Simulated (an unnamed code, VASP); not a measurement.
# Two plane-wave programs on BN

```
B N
1.0
     2.32000    0.00000    0.00000
    -1.16000    2.00918    0.00000
     0.00000    0.00000   28.00000
B N
1 1
Cartesian
  0.0000 1.3395 14.4285
  1.1600 0.6697 13.5715
```

Alike in both runs: task single point; functional PBE; dispersion D3(BJ); k mesh 12 × 12 × 1; occupations gaussian, width 0.02 eV; no spin polarisation.

|  | VASP | unnamed code |
| --- | --- | --- |
| version | VASP 6.6.1 | unnamed code |
| potentials or method | VASP PAW PBE potentials, release 64 (B, N), cutoff 520 eV | scalar-relativistic, plane waves, PAW |
| valence electrons in the cell | 8 | 8 |

The unnamed code gave:

| Quantity | Value |
| --- | --- |
| gap on the k mesh at the Fermi level (eV) | none |
| rms of the force components (eV/Å) | 4.229 |

**Question.** Which values does VASP return?

**Answer.** gap on the k mesh at the Fermi level (eV): none; rms of the force components (eV/Å): 4.214.

Atom by atom the forces differ by 0.016 eV/Å (rms over components). A gap of «none» marks a metal or a gap that the smearing closes.

Run times:

|  | VASP | unnamed code |
| --- | --- | --- |
| wall time | not given | 3.1 s |
| run on | 1 core | 1 thread |
| processor | AMD EPYC 7R13 (Zen 3) | Arm Neoverse V2 |
| launch command | `mpirun -np 1 vasp_std > vasp.out` | `dft run input.yaml --threads 1 --pin off --max-ram 3072MiB --backend cpu --events-out ev --progress --plain --runs-dir out` |

Each run was timed once on a host shared with other jobs, which can slow it. A time includes anything else that the run computed. The unnamed code was a development build. These times show the scale of the cost.
